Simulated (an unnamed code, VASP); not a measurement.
**MgSe in VASP and in the unnamed code**

```
Mg Se
1.0
     0.01567    2.98255    2.94888
     2.98255    0.01567    2.94888
     2.99822    2.99822    0.00000
Mg Se
1 1
Direct
  0.00107 0.00107 0.99893
  0.24893 0.24893 0.25107
```

Change from the starting cell: strained cell.

Alike in both runs: functional PBEsol; k mesh 6 × 6 × 6; occupations gaussian, width 0.02 eV; no spin polarisation.

The unnamed code relaxed the structure, and its values are those at the end. VASP's run is a single point on that final structure, the one shown.

|  | VASP | unnamed code |
| --- | --- | --- |
| version | VASP 6.6.1 | unnamed code |
| potentials or method | VASP PAW PBE potentials, release 64 (Mg, Se) | scalar-relativistic, plane waves, PAW |
| plane-wave cutoff (eV) | 600 | 420 |
| valence electrons in the cell | 8 | 26 |

|  | VASP | unnamed code | unnamed code less VASP |
| --- | --- | --- | --- |
| gap on the k mesh at the Fermi level (eV) | 2.49 | 2.48 | -0.002 |
| least direct gap on the mesh (eV) | 2.49 | 2.48 | -0.002 |
| pressure (GPa) | -0.1 | -0.1 | 0.00 |

VASP's potentials were made for PBE, not for PBEsol, and the unnamed code warns of the same on its side. VASP's potentials hold 8 valence electrons a cell and the unnamed code's 26, so a difference there can come from the potentials and not from the codes. The unnamed code's warnings: stress scf threshold loose.

Time and hardware:

|  | VASP | unnamed code |
| --- | --- | --- |
| wall time | not given | 1.2 s |
| run on | 1 core | 4 threads |
| processor | Intel Xeon 8259CL | Intel Xeon 6975P-C (Granite Rapids) |
| launch command | `mpirun -np 1 vasp_std > vasp.out` | `dft run input.yaml --threads 4 --pin off --max-ram 10240MiB --backend cpu --events-out ev --progress --plain --runs-dir out` |

Each time is that of a single run on a shared host, so it is rough. The unnamed code's time covers its whole relaxation, of 2 steps. The unnamed code was a development build. These times show the scale of the cost.
